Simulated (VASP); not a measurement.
# Si16C (a cell with a defect) in VASP: single point with PBE+D3(BJ)

Aim: the single point of Si16C (a cell with a defect) with PBE+D3(BJ).

Everything below comes from runs of VASP 6.6.1. Logs are shortened: lines on timing, memory, paths and dates and some standing lists are left out, and cuts for length are marked.

## (1) The cell of the first run

The cell holds a defect, 17 atoms: a = 7.679 Å, b = 7.679 Å, c = 7.679 Å, α = 60.00°, β = 60.00°, γ = 60.00°.

## (2) Single point, PBE+D3(BJ), collinear spin, zero start

Contents of INCAR:

```
  PREC = Accurate
  ENCUT = 520
  EDIFF = 1E-6
  ISMEAR = 0
  SIGMA = 0.02
  LREAL = F
  LASPH = T
  NELM = 200
  ALGO = Normal
  ISIF = 2
  LWAVE = F
  LCHARG = T
  ISPIN = 2
  MAGMOM = 0 0 0 0 0 0 0 0 0 0 0 0 0 0 0 0 0
  LORBIT = 11
  GGA = PE
  IVDW = 12
  LELF = T
  LVHAR = T
  NBANDS = 52
  GGA_COMPAT = F
```

Contents of KPOINTS:

```
Automatic mesh
0
Gamma
  2 2 2
```

Contents of POSCAR:

```
Si16C
1.0
    0.0000000000      5.4300000000      5.4300000000
    5.4300000000      0.0000000000      5.4300000000
    5.4300000000      5.4300000000      0.0000000000
Si C
16 1
Direct
   -0.0257966851      0.0028123389     -0.0022401473
    0.0854356354      0.1499603131      0.1103733886
    0.0064265193      0.0098036832      0.4821832413
    0.1382375691      0.1159388582      0.6184012891
   -0.0413447514      0.5245677716     -0.0115375691
    0.1112257827      0.6318447514      0.1028701657
    0.0301854512      0.4887749540      0.4740607735
    0.1152703499      0.6357375691      0.6142662983
    0.4566842541      0.0594610497     -0.0052304788
    0.6361553407      0.0986348987      0.2406004604
    0.5001526703     -0.0580502762      0.6045211786
    0.6322909761      0.1443173112      0.6274395948
    0.4808708103      0.4928853591     -0.0251422652
    0.5825996317      0.6621311234      0.0978386740
    0.4910902394      0.5168208103      0.4735438306
    0.6560088398      0.5899313076      0.6077160221
    0.4439841621      0.2281349908      1.1093508287
```

Potentials or basis: VASP PAW PBE potentials, release 64 (Si, C).

Started as:

```sh
$ cat potpaw_PBE.64/Si/POTCAR potpaw_PBE.64/C/POTCAR > POTCAR
$ mpirun -np 1 vasp_std > vasp.out
```

OUTCAR:

```text
PREC = Accurate
   ENCUT = 520
   EDIFF = 1E-6
   ISMEAR = 0
   LREAL = F
   LASPH = T
   NELM = 200
   ISIF = 2
   ISPIN = 2
   LORBIT = 11
   GGA = PE
   IVDW = 12
 IVDW          = 12

 ion  position               nearest neighbor table
   1  0.974  0.003  0.998-  10 2.32   6 2.33   2 2.33   4 2.39
   2  0.085  0.150  0.110-   1 2.33   9 2.35   5 2.35   3 2.35
   3  0.006  0.010  0.482-   8 2.35   4 2.35   2 2.35  12 2.35
   4  0.138  0.116  0.618-   7 2.34   3 2.35  11 2.38   1 2.39
   5  0.959  0.525  0.988-   2 2.35   6 2.35   8 2.36  14 2.36
   6  0.111  0.632  0.103-  13 2.32   1 2.33   7 2.34   5 2.35
   7  0.030  0.489  0.474-   4 2.34   6 2.34   8 2.35  16 2.35
   8  0.115  0.636  0.614-   3 2.35   7 2.35   5 2.36  15 2.36
   9  0.457  0.059  0.995-  17 1.84  12 2.33   2 2.35  14 2.50  10 3.02
  10  0.636  0.099  0.241-  17 1.79  11 2.31   1 2.32  13 2.72   9 3.02  12 3.15
  11  0.500  0.942  0.605-  10 2.31  16 2.34  12 2.35   4 2.38
  12  0.632  0.144  0.627-   9 2.33  11 2.35   3 2.35  15 2.36  10 3.15
  13  0.481  0.493  0.975-  17 1.86   6 2.32  16 2.33  14 2.48  10 2.72
  14  0.583  0.662  0.098-   5 2.36  15 2.37  13 2.48   9 2.50
  15  0.491  0.517  0.474-  12 2.36   8 2.36  16 2.36  14 2.37
  16  0.656  0.590  0.608-  13 2.33  11 2.34   7 2.35  15 2.36
  17  0.444  0.228  0.109-  10 1.79   9 1.84  13 1.86

  LATTYP: Found a face centered cubic cell.
 ALAT       =    10.8600000000

  Lattice vectors:

 A1 = (   0.0000000000,   5.4300000000,   5.4300000000)
 A2 = (   5.4300000000,   0.0000000000,   5.4300000000)
 A3 = (   5.4300000000,   5.4300000000,   0.0000000000)

Analysis of symmetry for initial positions (statically):
=====================================================================
 Subroutine PRICEL returns:
 Original cell was already a primitive cell.

 Routine SETGRP: Setting up the symmetry group for a
 face centered cubic supercell.

 Subroutine GETGRP returns: Found  1 space group operations
 (whereof  1 operations were pure point group operations)
 out of a pool of 48 trial point group operations.

The static configuration has the point symmetry C_1 .

Analysis of symmetry for dynamics (positions and initial velocities):
=====================================================================
 Subroutine PRICEL returns:
 Original cell was already a primitive cell.

 Routine SETGRP: Setting up the symmetry group for a
 face centered cubic supercell.

 Subroutine GETGRP returns: Found  1 space group operations
 (whereof  1 operations were pure point group operations)
 out of a pool of 48 trial point group operations.

The dynamic configuration has the point symmetry C_1 .

Analysis of structural, dynamic, and magnetic symmetry:
=====================================================================
 Subroutine PRICEL returns:
 Original cell was already a primitive cell.

 Routine SETGRP: Setting up the symmetry group for a
 face centered cubic supercell.

 Subroutine GETGRP returns: Found  1 space group operations
 (whereof  1 operations were pure point group operations)
 out of a pool of 48 trial point group operations.

The overall configuration has the point symmetry C_1 .

 Subroutine INISYM returns: Found  1 space group operations
 (whereof  1 operations are pure point group operations),
 and found     1 'primitive' translations

----------------------------------------------------------------------------------------

                                     Primitive cell

  volume of cell :     320.2060

  direct lattice vectors                    reciprocal lattice vectors
     0.000000000  5.430000000  5.430000000    -0.092081031  0.092081031  0.092081031
     5.430000000  0.000000000  5.430000000     0.092081031 -0.092081031  0.092081031
     5.430000000  5.430000000  0.000000000     0.092081031  0.092081031 -0.092081031

  length of vectors
     7.679179644  7.679179644  7.679179644     0.159489025  0.159489025  0.159489025

  position of ions in fractional coordinates (direct lattice)
[... 76 lines left out ...]
   total plane-waves  NPLWV = 216000
   dimension x,y,z NGX =    60 NGY =   60 NGZ =   60
   dimension x,y,z NGXF=   120 NGYF=  120 NGZF=  120
   ions per type =              16   1
   NGX,Y,Z   is equivalent  to a cutoff of  12.99, 12.99, 12.99 a.u.
   NGXF,Y,Z  is equivalent  to a cutoff of  25.98, 25.98, 25.98 a.u.
 SYSTEM =  unknown system
   PREC   = accura    normal or accurate (medium, high low for compatibility)
   ISTART =      0    job   : 0-new  1-cont  2-samecut
   ICHARG =      2    charge: 1-file 2-atom 10-const
   ISPIN  =      2    spin polarized calculation?
   LNONCOLLINEAR =      F non collinear calculations
   LSORBIT =      F    spin-orbit coupling
   LASPH  =      T    aspherical Exc in radial PAW
   ENCUT  =  520.0 eV  38.22 Ry    6.18 a.u.  14.28 14.28 14.28*2*pi/ulx,y,z
   NELM   =    200;   NELMIN=  2; NELMDL= -5     # of ELM steps
   EDIFF  = 0.1E-05   stopping-criterion for ELM
   LREAL  =      F    real-space projection
   EDIFFG = 0.1E-04   stopping-criterion for IOM
   NSW    =      0    number of steps for IOM
   IBRION =     -1    ionic relax: 0-MD 1-quasi-New 2-CG
   NFREE  =      0    steps in history (QN), initial steepest desc. (CG)
   ISIF   =      2    stress and relaxation
   ISYM   =      2    0-nonsym 1-usesym 2-fastsym
   POTIM  = 0.5000    time-step for ionic-motion
   TEBEG  =    0.0;   TEEND  =   0.0 temperature during run
   PSTRESS=    0.0 pullay stress
   NELECT =      68.0000    total number of electrons
   NUPDOWN=      -1.0000    fix difference up-down
   EMIN   =  10.00;   EMAX   =-10.00  energy-range for DOS
   EFERMI =   0.00;   METHOD = LEGACY
   ISMEAR =     0;   SIGMA  =   0.02  broadening in eV -4-tet -1-fermi 0-gaus
   EFERMI_NEDOS =   21; number of points for ismear=-14 and -15
   IALGO  =     38    algorithm
   IMIX   =      4    mixing-type and parameters
     AMIX     =   0.40;   BMIX     =  1.00
     AMIX_MAG =   1.60;   BMIX_MAG =  1.00
  volume/ion in A,a.u.               =      18.84       127.11
  Fermi-wavevector in a.u.,A,eV,Ry     =   0.976715  1.845724 12.979587  0.953973
  Thomas-Fermi vector in A             =   2.107356
   LORBIT       =     11    0 simple, 1 ext, 2 COOP (PROOUT), +10 PAW based schemes
   GGA     = PE    functional components
   LHFCALC =     F    Hartree Fock is set to
   AEXX    =    0.0000 exact exchange contribution
   IVDW    =    12    specifies the selected vdW correction
   LEPSILON=     F    determine dielectric tensor
   LRPA    =     F    only Hartree local field effects (RPA)
 spin polarized calculation
 Gauss-broadening in eV      SIGMA  =   0.02
  energy-cutoff  :      520.00
  volume of cell :      320.21
 maximum number of plane-waves:      8646
 NGX is ok and might be reduce to    60

 number of electron      68.0000000 magnetization      -0.0000061

 number of electron      68.0000000 magnetization       0.0000003

 Free energy of the ion-electron system (eV)
  ---------------------------------------------------
  ext. energy  EPLUGINS =         0.00000000
  ---------------------------------------------------
  free energy    TOTEN  =       -90.82980391 eV

  energy without entropy =      -90.82980391  energy(sigma->0) =      -90.82980391

 E-fermi :   6.2471     XC(G=0):  -9.5862

 val. band max:        6.1411495200   @ k =   0.5000   0.0000   0.0000
 cond. band min:       6.3525802669   @ k =   0.5000   0.0000   0.5000
 fundamental gap:      0.2114307469
 Fermi energy:         6.2471458004

 spin component 1

 k-point     1 :       0.0000    0.0000    0.0000
  band No.  band energies     occupation
      1      -7.0240      1.00000
      2      -5.2573      1.00000
      3      -3.8045      1.00000
      4      -3.7604      1.00000
      5      -3.6317      1.00000
      6      -2.9391      1.00000
[... 381 lines left out ...]
     45      10.2059      0.00000
     46      10.2573      0.00000
 Fermi energy:         6.2471458004

 spin component 2

 k-point     1 :       0.0000    0.0000    0.0000
  band No.  band energies     occupation
      1      -7.0240      1.00000
      2      -5.2573      1.00000
      3      -3.8045      1.00000
      4      -3.7604      1.00000
      5      -3.6317      1.00000
      6      -2.9391      1.00000
[... 381 lines left out ...]
     45      10.2059      0.00000
     46      10.2573      0.00000
 [bands above 46 left out]

------------------------ aborting loop because EDIFF is reached ----------------------------------------

 Edisp (eV)   -5.32698

 E8    (eV) :    -2.1857

  FORCE on cell =-STRESS in cart. coord.  units (eV):
  Direction    XX          YY          ZZ          XY          YZ          ZX
  --------------------------------------------------------------------------------------
  -------------------------------------------------------------------------------------
  Total      -2.30489     3.85015    -2.17297    -0.35484    -0.39935    -1.43991
  in kB     -11.53269    19.26457   -10.87261    -1.77546    -1.99819    -7.20472
  external pressure =       -1.05 kB  Pullay stress =        0.00 kB

 VOLUME and BASIS-vectors are now :
 -----------------------------------------------------------------------------
  energy-cutoff  :      520.00
  volume of cell :      320.21
      direct lattice vectors                 reciprocal lattice vectors
     0.000000000  5.430000000  5.430000000    -0.092081031  0.092081031  0.092081031
     5.430000000  0.000000000  5.430000000     0.092081031 -0.092081031  0.092081031
     5.430000000  5.430000000  0.000000000     0.092081031  0.092081031 -0.092081031

 POSITION                                       TOTAL-FORCE (eV/Angst)
 -----------------------------------------------------------------------------------
      5.43311     10.70776      5.30520         0.040586      0.223885      0.176808
      1.41361      1.06324      1.27820        -0.017308      0.196758      0.129314
      2.67149      2.65315      0.08813         0.007568     -0.005061     -0.060355
      3.98747      4.10855      1.38018         0.141293     -0.112148     -0.102600
      8.21575     10.57285      8.05390        -0.070740      0.059967      0.041584
      3.98950      1.16254      4.03487         0.108281     -0.033078     -0.064674
[... 9 lines left out ...]
      6.50323      6.86203      6.76546         0.229023     -0.128478      0.017191
      1.83255      3.00461      3.64961         0.051745      0.042969      0.175569
 -----------------------------------------------------------------------------------
    total drift:                                0.000154      0.000083     -0.000071

  FREE ENERGIE OF THE ION-ELECTRON SYSTEM (eV)
  ---------------------------------------------------
  free  energy   TOTEN  =       -96.1567873166 eV

  energy  without entropy=      -96.1567873166  energy(sigma->0) =      -96.15678732

 total charge

# of ion       s       p       d       tot
------------------------------------------
    1        0.758   0.946   0.000   1.704
    2        0.753   0.942   0.000   1.695
    3        0.741   0.947   0.000   1.689
    4        0.747   0.915   0.000   1.662
    5        0.740   0.951   0.000   1.691
    6        0.755   0.935   0.000   1.690
[... 9 lines left out ...]
   16        0.752   0.940   0.000   1.692
   17        0.883   1.579   0.000   2.462
--------------------------------------------------
tot         12.914  16.455   0.000  29.369

 magnetization (x)

# of ion       s       p       d       tot
------------------------------------------
    1       -0.000  -0.000   0.000  -0.000
    2       -0.000  -0.000   0.000  -0.000
    3       -0.000   0.000   0.000  -0.000
    4        0.000   0.000   0.000   0.000
    5       -0.000   0.000   0.000  -0.000
    6       -0.000  -0.000   0.000  -0.000
[... 9 lines left out ...]
   16        0.000  -0.000   0.000  -0.000
   17        0.000   0.000   0.000   0.000
--------------------------------------------------
tot          0.000   0.000   0.000   0.000
```

Run time: 12 min. Hardware: 1 thread of AMD EPYC 7R13, shared host; peak memory 0.74 GiB.

Results:

```
Free energy                                           : -96.1568 eV
Pressure                                              : -0.1 GPa
Largest force                                         : 0.641 eV/Å
Band gap on the k mesh                                : zero (filled and empty bands overlap)
Net moment                                            : 0.00 μB per cell
Valence electrons inside the program's atomic spheres : Si 1.70, 1.69, 1.66, 1.68, 1.64 (each value once); C 2.46
Dispersion energy per atom                            : -0.313 eV
```

Forces on the atoms (eV/Å):
```
Si   0.041  0.224  0.177
Si  -0.017  0.197  0.129
Si   0.008 -0.005 -0.060
Si   0.141 -0.112 -0.103
Si  -0.071  0.060  0.042
Si   0.108 -0.033 -0.065
Si   0.142 -0.076 -0.069
Si  -0.035  0.025  0.021
Si  -0.034  0.096  0.088
Si  -0.561 -0.179 -0.253
Si  -0.019 -0.259  0.079
Si  -0.059 -0.031 -0.102
Si   0.093 -0.007 -0.131
Si  -0.025  0.101  0.047
Si   0.008  0.085  0.006
Si   0.229 -0.128  0.017
C    0.052  0.043  0.176
```

Caveat: the k points lie up to 0.50 Å⁻¹ apart.

The gap in the log of VASP goes by the Fermi energy; the results here count the filled bands.